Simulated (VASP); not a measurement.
# InGaAs2 (R3m) in VASP: further runs

The runs below take InGaAs2 through single point, with PBEsol.

All numbers are computed with VASP 6.6.1; they aren't measurements. Logs are shortened: lines on timing, memory, paths and dates and some standing lists are left out, and cuts for length are marked.

### Step 1. The cell of the first run

It takes space group R3m (No. 160, trigonal). The conventional cell has a = 4.153 Å, b = 4.153 Å, c = 21.651 Å, α = 90.00°, β = 90.00°, γ = 120.00°. In (site symmetry 3m) has 4 As at 2.61 to 2.79 Å within 3.4 Å. Within 3.3 Å of Ga (site symmetry 3m) lie 4 As at 2.53 to 2.59 Å. Within 3.4 Å of As (site symmetry 3m) lie 1 Ga at 2.59 Å and 3 In at 2.61 Å. As (site symmetry 3m) has 3 Ga at 2.53 Å and 1 In at 2.79 Å within 3.3 Å.

### Step 2. Single point, PBEsol

Input file INCAR:

```
ALGO = Normal ; EDIFF = 1E-6
ENCUT = 500 ; GGA = PS
GGA_COMPAT = F ; ISIF = 2
ISMEAR = 0 ; LASPH = T
LCHARG = F ; LREAL = F
LWAVE = F ; NBANDS = 26
NELM = 120 ; PREC = Accurate
SIGMA = 0.15
```

Input file KPOINTS:

```
k-points
0
Gamma
  12 12 12
```

Input file POSCAR:

```
InGaAs2
1.0
    2.0766164333      1.1989350568      7.2170666667
   -2.0766164333      1.1989350568      7.2170666667
    0.0000000000     -2.3978701135      7.2170666667
In Ga As
1 1 2
Direct
    0.6243506465      0.6243506465      0.6243506465
    0.1249907377      0.1249907377      0.1249907377
    0.0052661235      0.0052661235      0.0052661235
    0.4953934923      0.4953934923      0.4953934923
```

Potentials or basis: VASP PAW PBE potentials, release 64 (In_d, Ga_d, As).

Command:

```console
$ cat potpaw_PBE.64/In_d/POTCAR potpaw_PBE.64/Ga_d/POTCAR potpaw_PBE.64/As/POTCAR > POTCAR
$ mpirun -np 1 vasp_std > vasp.out
```

OUTCAR:

```text
EDIFF = 1E-6
   ENCUT = 500
   GGA = PS
   ISIF = 2
   ISMEAR = 0
   LASPH = T
   LREAL = F
   NELM = 120
   PREC = Accurate

 ion  position               nearest neighbor table
   1  0.624  0.624  0.624-   3 2.61   3 2.61   3 2.61   4 2.79
   2  0.125  0.125  0.125-   4 2.53   4 2.53   4 2.53   3 2.59
   3  0.005  0.005  0.005-   2 2.59   1 2.61   1 2.61   1 2.61
   4  0.495  0.495  0.495-   2 2.53   2 2.53   2 2.53   1 2.79

  LATTYP: Found a trigonal (rhomboedric) cell.
 ALAT       =     7.6049873342
 COS(alpha) =     0.8508766750

  Lattice vectors:

 A1 = (   2.0766164333,   1.1989350568,   7.2170666667)
 A2 = (  -2.0766164333,   1.1989350568,   7.2170666667)
 A3 = (   0.0000000000,  -2.3978701135,   7.2170666667)

Analysis of symmetry for initial positions (statically):
=====================================================================
 Subroutine PRICEL returns:
 Original cell was already a primitive cell.

 Routine SETGRP: Setting up the symmetry group for a
 trigonal (rhombohedral) supercell.

 Subroutine GETGRP returns: Found  6 space group operations
 (whereof  6 operations were pure point group operations)
 out of a pool of 12 trial point group operations.

The static configuration has the point symmetry C_3v.

Analysis of symmetry for dynamics (positions and initial velocities):
=====================================================================
 Subroutine PRICEL returns:
 Original cell was already a primitive cell.

 Routine SETGRP: Setting up the symmetry group for a
 trigonal (rhombohedral) supercell.

 Subroutine GETGRP returns: Found  6 space group operations
 (whereof  6 operations were pure point group operations)
 out of a pool of 12 trial point group operations.

The dynamic configuration has the point symmetry C_3v.

 Subroutine INISYM returns: Found  6 space group operations
 (whereof  6 operations are pure point group operations),
 and found     1 'primitive' translations

----------------------------------------------------------------------------------------

                                     Primitive cell

  volume of cell :     107.8112

  direct lattice vectors                    reciprocal lattice vectors
     2.076616433  1.198935057  7.217066667     0.240776290  0.139012256  0.046186816
[... 86 lines left out ...]
   LSORBIT =      F    spin-orbit coupling
   LASPH  =      T    aspherical Exc in radial PAW
   ENCUT  =  500.0 eV  36.75 Ry    6.06 a.u.  13.87 13.87 13.87*2*pi/ulx,y,z
   NELM   =    120;   NELMIN=  2; NELMDL= -5     # of ELM steps
   EDIFF  = 0.1E-05   stopping-criterion for ELM
   LREAL  =      F    real-space projection
   EDIFFG = 0.1E-04   stopping-criterion for IOM
   NSW    =      0    number of steps for IOM
   IBRION =     -1    ionic relax: 0-MD 1-quasi-New 2-CG
   NFREE  =      0    steps in history (QN), initial steepest desc. (CG)
   ISIF   =      2    stress and relaxation
   ISYM   =      2    0-nonsym 1-usesym 2-fastsym
   POTIM  = 0.5000    time-step for ionic-motion
   TEBEG  =    0.0;   TEEND  =   0.0 temperature during run
   PSTRESS=    0.0 pullay stress
   NELECT =      36.0000    total number of electrons
   NUPDOWN=      -1.0000    fix difference up-down
   EMIN   =  10.00;   EMAX   =-10.00  energy-range for DOS
   EFERMI =   0.00;   METHOD = LEGACY
   ISMEAR =     0;   SIGMA  =   0.15  broadening in eV -4-tet -1-fermi 0-gaus
   EFERMI_NEDOS =   21; number of points for ismear=-14 and -15
   IALGO  =     38    algorithm
   IMIX   =      4    mixing-type and parameters
     AMIX     =   0.40;   BMIX     =  1.00
     AMIX_MAG =   1.60;   BMIX_MAG =  1.00
  volume/ion in A,a.u.               =      26.95       181.89
  Fermi-wavevector in a.u.,A,eV,Ry     =   1.135763  2.146281 17.550937  1.289957
  Thomas-Fermi vector in A             =   2.272468
   LORBIT       =      0    0 simple, 1 ext, 2 COOP (PROOUT), +10 PAW based schemes
   GGA     = PS    functional components
   LHFCALC =     F    Hartree Fock is set to
   AEXX    =    0.0000 exact exchange contribution
   IVDW    =     0    specifies the selected vdW correction
   LEPSILON=     F    determine dielectric tensor
   LRPA    =     F    only Hartree local field effects (RPA)
 non-spin polarized calculation
 Gauss-broadening in eV      SIGMA  =   0.15
  energy-cutoff  :      500.00
  volume of cell :      107.81
 maximum number of plane-waves:      2763
   NGX = 27   NGY = 27   NGZ = 27

 number of electron      36.0000000 magnetization

 Free energy of the ion-electron system (eV)
  ---------------------------------------------------
  ext. energy  EPLUGINS =         0.00000000
  ---------------------------------------------------
  free energy    TOTEN  =       -17.32912584 eV

  energy without entropy =      -17.32839379  energy(sigma->0) =      -17.32875981

 E-fermi :   3.7160     XC(G=0):  -9.2051

 val. band max:        3.6410947141   @ k =   0.0000   0.0000   0.0000
 cond. band min:       3.8796046070   @ k =   0.1667   0.1667   0.1667
 fundamental gap:      0.2385098929
 Fermi energy:         3.7160065428

 k-point     1 :       0.0000    0.0000    0.0000
  band No.  band energies     occupation
      1     -11.3068      2.00000
      2     -11.2725      2.00000
      3     -11.2725      2.00000
      4     -11.2251      2.00000
      5     -11.2251      2.00000
      6     -10.7247      2.00000
[... 685 lines left out ...]
     25      10.2311      0.00000
     26      11.1602      0.00000

 [... further k-points ...]

------------------------ aborting loop because EDIFF is reached ----------------------------------------

  FORCE on cell =-STRESS in cart. coord.  units (eV):
  Direction    XX          YY          ZZ          XY          YZ          ZX
  --------------------------------------------------------------------------------------
  -------------------------------------------------------------------------------------
  Total       -0.6305111     -0.6305111     -4.4658874      0.0000000     -0.0000000      0.0000000
  in kB       -9.3699960     -9.3699960    -66.3673434      0.0000000     -0.0000000      0.0000000
  external PRESSURE =     -28.3691118 kB  Pullay stress =       0.0000000 kB

 VOLUME and BASIS-vectors are now :
 -----------------------------------------------------------------------------
  energy-cutoff  :      500.00
  volume of cell :      107.81
      direct lattice vectors                 reciprocal lattice vectors
     2.076616433  1.198935057  7.217066667     0.240776290  0.139012256  0.046186816
    -2.076616433  1.198935057  7.217066667    -0.240776290  0.139012256  0.046186816
     0.000000000 -2.397870113  7.217066667     0.000000000 -0.278024511  0.046186816

 POSITION                                       TOTAL-FORCE (eV/Angst)
 -----------------------------------------------------------------------------------
      0.00000      0.00000     13.51794         0.000000     -0.000000     -0.242154
      0.00000      0.00000      2.70620         0.000000     -0.000000     -0.314228
      0.00000      0.00000      0.11402         0.000000      0.000000      0.274682
      0.00000      0.00000     10.72586         0.000000      0.000000      0.281700
 -----------------------------------------------------------------------------------
    total drift:                               -0.000000     -0.000000     -0.000836

  FREE ENERGIE OF THE ION-ELECTRON SYSTEM (eV)
  ---------------------------------------------------
  free  energy   TOTEN  =       -17.3291258377 eV

  energy  without entropy=      -17.3283937885  energy(sigma->0) =      -17.32875981
```

It took 24 min on 1 thread of Oxide Virtual Turin-like, shared host; peak memory 0.78 GiB.

Results:

```
Free energy            : -17.3291 eV
Pressure               : -2.8 GPa
Largest force          : 0.314 eV/Å
Band gap on the k mesh : zero (bands 18 and 19 overlap by 0.02 eV)
```

Forces on the atoms (eV/Å):
```
In   0.000  0.000 -0.242
Ga   0.000  0.000 -0.314
As   0.000  0.000  0.275
As   0.000  0.000  0.282
```

Caveat: the stress differs along the axes, from -7 to -1 GPa; semilocal functionals underestimate gaps, and a narrow one can read as zero; the PAW data sets were made with another functional, which shifts forces and pressure a little; spin-orbit coupling is left out, which moves the levels of the heavy elements.

### Step 3. Single point, PBEsol

This run uses another cell than the first one, of 27.07 Å³/atom.

Input file INCAR:

```
SYSTEM = InGaAs2
ALGO = Normal ; EDIFF = 1E-6
ENCUT = 500 ; GGA = PS
GGA_COMPAT = .False. ; ISIF = 2
ISMEAR = 0 ; LASPH = .True.
LCHARG = .False. ; LREAL = .False.
LWAVE = .False. ; NBANDS = 26
NELM = 120 ; PREC = Accurate
SIGMA = 0.15
```

Input file KPOINTS:

```
k-points
0
Gamma
  12 12 12
  0 0 0
```

Input file POSCAR:

```
InGaAs2
1.0
    2.0247000000      1.1689610900      7.6256000000
   -2.0247000000      1.1689610900      7.6256000000
    0.0000000000     -2.3379221800      7.6256000000
In Ga As
1 1 2
Direct
    0.6243506465      0.6243506465      0.6243506465
    0.1249907377      0.1249907377      0.1249907377
    0.0052661235      0.0052661235      0.0052661235
    0.4953934923      0.4953934923      0.4953934923
```

Potentials or basis: VASP PAW PBE potentials, release 64 (In_d, Ga_d, As).

Command:

```console
$ cat potpaw_PBE.64/In_d/POTCAR potpaw_PBE.64/Ga_d/POTCAR potpaw_PBE.64/As/POTCAR > POTCAR
$ mpirun -np 1 vasp_std > vasp.out
```

Wall time 26 min (1 thread of Oxide Virtual Turin-like, shared host); peak memory 0.84 GiB.

The run converged. Its results:

| Property | Result |
| --- | --- |
| Free energy | -17.0037 eV |
| Pressure | -1.9 GPa |
| Largest force | 0.465 eV/Å |
| Band gap on the k mesh | zero (bands 18 and 19 overlap by 0.01 eV) |

Forces on the atoms (eV/Å):
```
In   0.000  0.000 -0.423
Ga   0.000  0.000 -0.383
As   0.000  0.000  0.465
As   0.000  0.000  0.340
```

Stress tensor (GPa, compression positive):
```
 2.01  0.00  0.00
 0.00  2.01  0.00
 0.00  0.00 -9.56
```

Levels at points of the mesh, in eV from the Fermi level:
```csv
k point,band 15,band 16,band 17,band 18,band 19,band 20,band 21,band 22
"(0.00, 0.00, 0.00)",-0.95,-0.95,-0.58,-0.01,-0.01,1.14,2.93,3.84
"(0.50, 0.00, 0.00)",-3.05,-2.92,-2.20,-1.53,1.53,2.22,2.58,2.80
"(0.50, 0.50, 0.00)",-2.91,-2.35,-1.49,-1.29,0.00,0.80,1.76,3.72
"(0.50, 0.50, 0.50)",-0.87,-0.87,-0.15,-0.15,0.72,1.91,3.70,4.07
```

Caveat: the stress differs along the axes, from -10 to 2 GPa; semilocal functionals underestimate gaps, and a narrow one can read as zero; the PAW data sets were made with another functional, which shifts forces and pressure a little; spin-orbit coupling is left out, which moves the levels of the heavy elements.

(Part 1 of 2 ends here.)

The gap in the log of VASP goes by the Fermi energy; the results here count the filled bands.